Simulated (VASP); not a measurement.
A run of VASP 6.6.1:

INCAR

```
  ALGO = Normal
  EDIFF = 1E-6
  ENCUT = 600
  GGA = PE
  GGA_COMPAT = False
  ISIF = 2
  ISMEAR = -1
  LASPH = True
  LCHARG = False
  LREAL = False
  LWAVE = False
  NBANDS = 25
  NELM = 120
  PREC = Accurate
  SIGMA = 0.05
```

KPOINTS

```
k-points
0
Gamma
  7 7 7
```

The input POSCAR:

```
SiNi3
1.0
    3.4696939971      0.0000000000      0.0000000000
    0.0000000000      3.4696939971      0.0000000000
    0.0000000000      0.0000000000      3.4696939971
Si Ni
1 3
Direct
    0.0000000000      0.0000000000      0.0000000000
    0.0000000000      0.5000000000      0.5000000000
    0.5000000000      0.0000000000      0.5000000000
    0.5000000000      0.5000000000      0.0000000000
```

Potentials or basis: VASP PAW PBE potentials, release 64 (Si, Ni).

Command:

```bash
$ cat potpaw_PBE.64/Si/POTCAR potpaw_PBE.64/Ni/POTCAR > POTCAR
$ mpirun -np 1 vasp_std > vasp.out
```

Hardware: 1 thread of Intel Xeon 8481C, with other jobs on the host.

Task: How long does it take, and how much memory?

Result: Run time: 26 s on 1 thread of Intel Xeon 8481C, with other jobs on the host, peak memory 0.16 GiB. Counts: scf iterations 15, k points 20.
